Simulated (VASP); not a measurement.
Input of a VASP 6.6.1 run:

Contents of INCAR:

```
SYSTEM = Al3Ni2
ALGO = Fast ; EDIFF = 1E-6
ENCUT = 520 ; GGA = PS
ISIF = 2 ; ISMEAR = 0
LASPH = .TRUE. ; LCHARG = .FALSE.
LREAL = .FALSE. ; LWAVE = .FALSE.
NBANDS = 40 ; NELM = 100
PREC = Accurate ; SIGMA = 0.1
```

The input KPOINTS:

```
k-points
0
G
  10 6 6
  0 0 0
```

POSCAR

```
Al3Ni2
1.0
   -1.9987294947      3.4619010355      0.0000000000
   -0.0000114639     -0.0000066187      4.8760993175
    5.9913099090      3.4590843887     -0.0000188875
Al Ni
6 4
Direct
    0.0000000000      0.0000000000      0.0000000000
    0.5000000000      0.0000000000      0.5000000000
    0.5000000000      0.6477778502      0.1667891489
    1.0000000000      0.6477778502      0.6667891489
    1.0000000000      0.3522221498      0.3332108511
    0.5000000000      0.3522221498      0.8332108511
    0.5000000000      0.1456702717      0.1666648813
    1.0000000000      0.1456702717      0.6666648813
    1.0000000000      0.8543297283      0.3333351187
    0.5000000000      0.8543297283      0.8333351187
```

Potentials or basis: VASP PAW PBE potentials, release 64 (Al, Ni).

Run with:

```console
$ cat potpaw_PBE.64/Al/POTCAR potpaw_PBE.64/Ni/POTCAR > POTCAR
$ mpirun -np 1 vasp_std > vasp.out
```

**Question.** What does it give for the band gap on the k mesh?

**Answer.** Zero (bands 29 and 30 overlap by 3.39 eV).

**Question.** Estimate the pressure.

**Answer.** 0.0 GPa.

**Question.** Estimate the largest force.

**Answer.** 0.014 eV/Å.

Forces in eV/Å, atoms in the order of the input:
```
Al   0.000  0.000  0.000
Al   0.000  0.000  0.000
Al   0.000  0.000  0.003
Al   0.000  0.000  0.003
Al   0.000  0.000 -0.003
Al   0.000  0.000 -0.003
Ni   0.001  0.000  0.014
Ni   0.001  0.000  0.014
Ni  -0.001  0.000 -0.014
Ni  -0.001  0.000 -0.014
```

Caveat: the PAW data sets were made with another functional, which shifts forces and pressure a little. Spin polarisation is off, so any magnetic state and its effect on volume and gap are missing.

The PBEsol single point behind this (10 atoms in its input) took 14 min (wall time) on one MPI rank of Intel Xeon Platinum 8259CL (Skylake/Cascade Lake). The host was shared, so the time is rough.
